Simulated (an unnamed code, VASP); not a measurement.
# AlN in VASP and in the unnamed code

Contents of POSCAR:

```
AlN
1.0
    0.0000000000      2.1848764125      2.1630276483
    2.1848764125      0.0000000000      2.1630276483
    2.1848764125      2.1848764125      0.0000000000
Al N
1 1
Direct
    0.0000000000      0.0000000000      0.0000000000
    0.2500000000      0.2500000000      0.2500000000
```

INCAR.step1

```
PREC = Accurate
ENCUT = 520
EDIFF = 1E-5
ISMEAR = 0
SIGMA = 0.01
LREAL = F
LASPH = T
NELM = 60
ALGO = Normal
ISIF = 2
LWAVE = T
NBANDS = 11
GGA = PE
```

Contents of INCAR.step2:

```
PREC = Accurate
ENCUT = 520
EDIFF = 1E-7
ISMEAR = 0
SIGMA = 0.01
LREAL = F
LASPH = T
NELM = 60
ALGO = Normal
ISIF = 2
LWAVE = F
LCHARG = T
GGA = PE
LHFCALC = T
HFSCREEN = 0.2079
PRECFOCK = Normal
LELF = T
LVHAR = T
NBANDS = 11
ISTART = 1
```

KPOINTS

```
Automatic mesh
0
Gamma
  8 8 8
```

Input for the unnamed code:

```yaml
crystal:
  lattice:
    - [0.0, 2.1848764125, 2.1630276483]
    - [2.1848764125, 0.0, 2.1630276483]
    - [2.1848764125, 2.1848764125, 0.0]
  atoms:
    - { symbol: Al, position: [0.0, 0.0, 0.0] }
    - { symbol: "N", position: [0.25, 0.25, 0.25] }
kpoints:
  mp_grid: { grid: [8, 8, 8] }
  band_path:
    path:
      - [0.0, 0.0, 0.0]
      - [-0.5, -0.5, 0.0]
      - [-0.375, -0.375, 0.25]
      - [-0.375, 0.0, 0.375]
      - [0.0, 0.0, 0.5]
      - [-0.5, -0.25, 0.25]
    npoints: 1
hamiltonian:
  xc: hse06
scf:
  occupations: { method: fixed }
  n_extra_bands: 4
output:
  forces: true
  stress: true
  eigenvalues: true
```

Change from the starting cell: uniaxial_z strain -1.0%.

Alike in both runs: task single point; functional HSE06; k mesh 8 × 8 × 8; no spin polarisation.

|  | VASP | unnamed code |
| --- | --- | --- |
| version | VASP 6.6.1 | unnamed code |
| potentials or method | VASP PAW PBE potentials, release 64 (Al, N) | plane waves, PAW |
| plane-wave cutoff (eV) | 520 | 420 |
| occupations | gaussian, width 0.01 eV | fixed |
| valence electrons in the cell | 8 | 8 |

|  | VASP | unnamed code | unnamed code less VASP |
| --- | --- | --- | --- |
| gap on the k mesh at the Fermi level (eV) | 4.50 | 4.50 | +0.001 |
| pressure (GPa) | 1.3 | 1.5 | +0.15 |
| traceless stress, the component that is largest in VASP (GPa) | 0.93 | 0.92 | -0.005 |

The unnamed code's warnings: stress exchange threshold loose, stress scf threshold loose.

How long it took:

- unnamed code: 35 s of wall time on 1 NVIDIA H100 GPU, with 2 threads of an AMD EPYC 7R13 (Zen 3).

Each run was timed once on a shared host, so it is rough. A run may also have computed things that aren't shown. The unnamed code was a development build.
